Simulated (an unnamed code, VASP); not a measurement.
Two plane-wave programs on MgO

```
Mg O
1.0
    -0.01054    2.10850    2.10850
     2.10850   -0.01054    2.10850
     2.09796    2.09796    0.00000
Mg O
1 1
Direct
  0.00000 0.00000 0.00000
  0.50000 0.50000 0.50000
```

Alike in both runs: task single point; functional PBE; k mesh 8 × 8 × 8; occupations fermi-dirac, width 0.02 eV; no spin polarisation.

|  | VASP | unnamed code |
| --- | --- | --- |
| version | VASP 6.6.1 | unnamed code |
| potentials or method | VASP PAW PBE potentials, release 64 (Mg_sv, O), cutoff 840 eV | plane waves, PAW |
| valence electrons in the cell | 16 | 16 |

VASP gave:

| Property | Result |
| --- | --- |
| pressure (GPa) | 4.2 |
| traceless stress, the component that is largest in VASP (GPa) | 1.45 |

Task: Estimate the unnamed code's values.

Result: Pressure (GPa): 4.1; traceless stress, the component that is largest in VASP (GPa): 1.46.
